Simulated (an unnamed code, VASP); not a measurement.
Two plane-wave programs on Ti3Al

```
Ti Al
1.0
     2.86039    0.00000    0.00000
    -1.43020    2.47717    0.00000
     0.00000    0.00000    9.04813
Ti Al
3 1
Direct
  0.66667 0.33333 0.00000
  0.33333 0.66667 0.75159
  0.33333 0.66667 0.24841
  0.66667 0.33333 0.50000
```

Alike in both runs: functional LDA; k mesh 12 × 12 × 4; occupations gaussian, width 0.1 eV; no spin polarisation.

The unnamed code relaxed the structure, and its values are those at the end. VASP's run is a single point on that final structure, the one shown.

|  | VASP | unnamed code |
| --- | --- | --- |
| version | VASP 6.6.1 | unnamed code |
| potentials or method | VASP PAW LDA potentials, release 64 (Ti_sv, Al) | scalar-relativistic, plane waves, PAW |
| plane-wave cutoff (eV) | 520 | 420 |
| valence electrons in the cell | 39 | 39 |

```csv
,VASP,unnamed code,unnamed code less VASP
gap on the k mesh at the Fermi level (eV),none,none,-
pressure (GPa),-0.1,0.0,+0.07
rms of the force components (eV/Å),0.004,0.000,-0.0040
```

The unnamed code warns that its potentials were made for another functional, while VASP's fit it. LDA's correlation is that of Perdew and Zunger in VASP and of Perdew and Wang (1992) in the unnamed code. A gap of «none» marks a metal or a gap that the smearing closes.

How long it took:

- unnamed code: 9.3 s of wall time on 4 threads of an Intel Xeon Platinum 8488C (Sapphire Rapids), started by `dft run input.yaml --threads 4 --pin off --max-ram 10240MiB --backend cpu --events-out ev --progress --plain --runs-dir out`.

Each run was timed once on a shared host, so it is rough. The unnamed code's time covers its whole relaxation, of 6 steps. The unnamed code was a development build.
